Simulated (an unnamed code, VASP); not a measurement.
# CO: VASP beside the unnamed code

```xyz
4
Lattice="2.0766 -5.7885 0.0000 2.0766 5.7885 0.0000 0.0000 0.0000 5.5987" Properties=species:S:1:pos:R:3 pbc="T T T"
C     2.0766    1.1125    4.1990
C     2.0766   -1.1125    1.3997
O     2.0766    2.2480    4.1990
O     2.0766   -2.2480    1.3997
```

Alike in both runs: functional PBE; k mesh 6 × 6 × 6; occupations gaussian, width 0.02 eV; no spin polarisation.

The unnamed code relaxed the structure, and its values are those at the end. VASP's run is a single point on that final structure, the one shown.

```csv
,VASP,unnamed code
version,VASP 6.6.1,unnamed code
potentials or method,"VASP PAW PBE potentials, release 64 (C, O)","scalar-relativistic, plane waves, PAW"
plane-wave cutoff (eV),600,420
valence electrons in the cell,20,20
```

VASP gave:

```
gap on the k mesh at the Fermi level (eV) : 5.85
least direct gap on the mesh (eV)         : 5.85
pressure (GPa)                            : 0.7
rms of the force components (eV/Å)        : 0.521
```

**Question.** Which values does the unnamed code return?

**Answer.** gap on the k mesh at the Fermi level (eV): 5.85; least direct gap on the mesh (eV): 5.85; pressure (GPa): 0.0; rms of the force components (eV/Å): 0.000.

The functional is the same, so the differences come from potentials, cutoffs and numerics.

Noted on VASP's run: the standard files for N, O and F lose accuracy on very short bonds.

Run times:

- unnamed code: 94 s of wall time on 1 thread of an Arm Neoverse V1, started by `dft run input.yaml --threads 1 --pin off --max-ram 2560MiB --backend cpu --events-out ev --progress --plain --runs-dir out`.

Each time is that of a single run on a host shared with other jobs, which can slow it. The unnamed code's time covers its whole relaxation, of 15 steps. The unnamed code was a development build.
